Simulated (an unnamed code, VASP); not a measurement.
## One calculation of AlN, two programs

Contents of INCAR:

```
PREC = Accurate ; ENCUT = 520
EDIFF = 1E-6 ; ISMEAR = 0
SIGMA = 0.05 ; LREAL = False
LASPH = True ; NELM = 80
ALGO = Normal ; ISIF = 2
LWAVE = False ; LCHARG = True
LELF = True ; LVHAR = True
NBANDS = 26
```

The input KPOINTS:

```
Automatic mesh
0
Gamma
  8 6 4
```

POSCAR

```
AlN
1.0
   -1.6378403119      2.8368226349      0.0000000000
    0.0000000000      0.0000000000      4.1006264518
    4.9135209358      2.8368226349      0.0000000000
Al N
4 4
Direct
    0.6929862898      0.7500000000      0.1048130023
    1.0000000000      0.7500000000      0.6666666667
    0.0000000000      0.2500000000      0.3333333333
    0.5000000000      0.2500000000      0.8333333333
    0.5000000000      0.2500000000      0.1666666667
    1.0000000000      0.2500000000      0.6666666667
    0.0000000000      0.7500000000      0.3333333333
    0.5000000000      0.7500000000      0.8333333333
```

Input for the unnamed code:

```yaml
crystal:
  lattice:
    - [-1.6378403119, 2.8368226349, 0.0]
    - [0.0, 0.0, 4.1006264518]
    - [4.9135209358, 2.8368226349, 0.0]
  atoms:
    - { symbol: Al, position: [0.6929862898, 0.75, 0.1048130023] }
    - { symbol: Al, position: [1.0, 0.75, 0.6666666667] }
    - { symbol: Al, position: [0.0, 0.25, 0.3333333333] }
    - { symbol: Al, position: [0.5, 0.25, 0.8333333333] }
    - { symbol: "N", position: [0.5, 0.25, 0.1666666667] }
    - { symbol: "N", position: [1.0, 0.25, 0.6666666667] }
    - { symbol: "N", position: [0.0, 0.75, 0.3333333333] }
    - { symbol: "N", position: [0.5, 0.75, 0.8333333333] }
basis:
  ecutwfc: 420
kpoints:
  mp_grid: { grid: [8, 6, 4] }
hamiltonian:
  xc: lda
  pseudopotentials: { kind: paw, paw: { folder: soft_1 } }
scf:
  occupations: { method: gaussian, width: 0.05 }
output:
  forces: true
  stress: true
  eigenvalues: true
```

Alike in both runs: task single point; functional LDA; k mesh 8 × 6 × 4; occupations gaussian, width 0.05 eV; no spin polarisation.

|  | VASP | unnamed code |
| --- | --- | --- |
| version | VASP 6.6.1 | unnamed code |
| potentials or method | VASP PAW LDA potentials, release 64 (Al, N), cutoff 520 eV | scalar-relativistic, plane waves, PAW |
| valence electrons in the cell | 32 | 32 |

```tsv
	VASP	unnamed code	unnamed code less VASP
gap on the k mesh at the Fermi level (eV)	1.97	1.97	+0.003
least direct gap on the mesh (eV)	1.97	1.97	+0.003
pressure (GPa)	11.2	10.3	-0.97
traceless stress, the component that is largest in VASP (GPa)	15.29	14.69	-0.604
rms of the force components (eV/Å)	1.910	1.871	-0.0392
```

LDA's correlation is that of Perdew and Zunger in VASP and of Perdew and Wang (1992) in the unnamed code. Atom by atom the forces differ by 0.051 eV/Å (rms over components).

Cost of the runs:

|  | unnamed code | VASP |
| --- | --- | --- |
| wall time | 13 s | not given |
| run on | 2 threads | 1 core |
| processor | Arm Neoverse N1 | Intel Xeon 6975P-C (Granite Rapids) |
| launch command | `dft run input.yaml --threads 2 --pin off --max-ram 4096MiB --backend cpu --events-out ev --progress --plain --runs-dir out` | `mpirun -np 1 vasp_std > vasp.out` |

Each time is that of a single run on a shared host, so it is rough. A run may also have computed things that aren't shown. The unnamed code was a development build. These times show the scale of the cost.
